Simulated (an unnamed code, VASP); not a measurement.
**NbC: VASP beside the unnamed code**

The input INCAR:

```
SYSTEM = NbC
PREC     = Accurate       ! precision mode
ENCUT    = 600            ! plane-wave cutoff, eV
EDIFF    = 1E-7           ! SCF threshold, eV
ISMEAR   = 1              ! smearing method
SIGMA    = 0.1            ! smearing width, eV
LREAL    = .FALSE.        ! projectors in reciprocal space
LASPH    = .TRUE.         ! aspherical terms in the spheres
NELM     = 120            ! most SCF steps
ALGO     = Normal         ! electronic algorithm
ISIF     = 3              ! what is computed and relaxed
LWAVE    = .FALSE.        ! write WAVECAR
LCHARG   = .FALSE.        ! write CHGCAR
GGA      = PS             ! functional
IBRION   = 2              ! ionic algorithm
NSW      = 50             ! ionic steps
EDIFFG   = -0.01          ! ionic threshold
GGA_COMPAT= .FALSE.      
NELMIN   = 4
```

Contents of KPOINTS:

```
regular mesh
0
G
  11 11 11
  0 0 0
```

POSCAR

```
NbC
1.0
    0.0000000000      2.2345500000      2.2345500000
    2.2345500000      0.0000000000      2.2345500000
    2.2345500000      2.2345500000      0.0000000000
Nb C
1 1
Direct
    0.0000000000      0.0000000000      0.0000000000
    0.5000000000      0.5000000000      0.5000000000
```

Input for the unnamed code:

```yaml
crystal:
  lattice:
    bravais: fcc
    a: 4.4691
  space_group: 225
  atoms:
    - { symbol: Nb, position: [0.0, 0.0, 0.0] }
    - { symbol: C, position: [0.5, 0.0, 0.0] }
  reduce_to_primitive: true
basis:
  ecutwfc: 517.016338673772
kpoints:
  mp_grid:
    grid: [11, 11, 11]
hamiltonian:
  xc: pbesol
  dispersion: none
scf:
  occupations:
    method: cold
relax:
  max_steps: 30
  cell: {}
```

Alike in both runs: task relaxation of cell and atoms; functional PBEsol; k mesh 11 × 11 × 11; no spin polarisation.

```csv
,VASP,unnamed code
version,VASP 6.6.1,unnamed code
potentials or method,"VASP PAW PBE potentials, release 64 (Nb_sv, C), cutoff 600 eV","plane waves, PAW"
occupations,"methfessel-paxton of order 1, width 0.1 eV",cold
valence electrons in the cell,17,17
```

```tsv
	VASP	unnamed code	unnamed code less VASP
relaxed volume (Å³/atom)	11.00	11.01	+0.017
relaxed length of the cell vector where the two differ most in proportion (Å)	3.145	3.147	+0.0016
```

VASP's potentials were made for PBE, not for PBEsol.

Run times:

- unnamed code: 3.8 s of wall time on 1 thread of an Arm Neoverse V1.

Each run was timed once on a host shared with other jobs, which can slow it. The unnamed code's time covers its whole relaxation, of 4 steps. The unnamed code was a development build. These times show the scale of the cost.
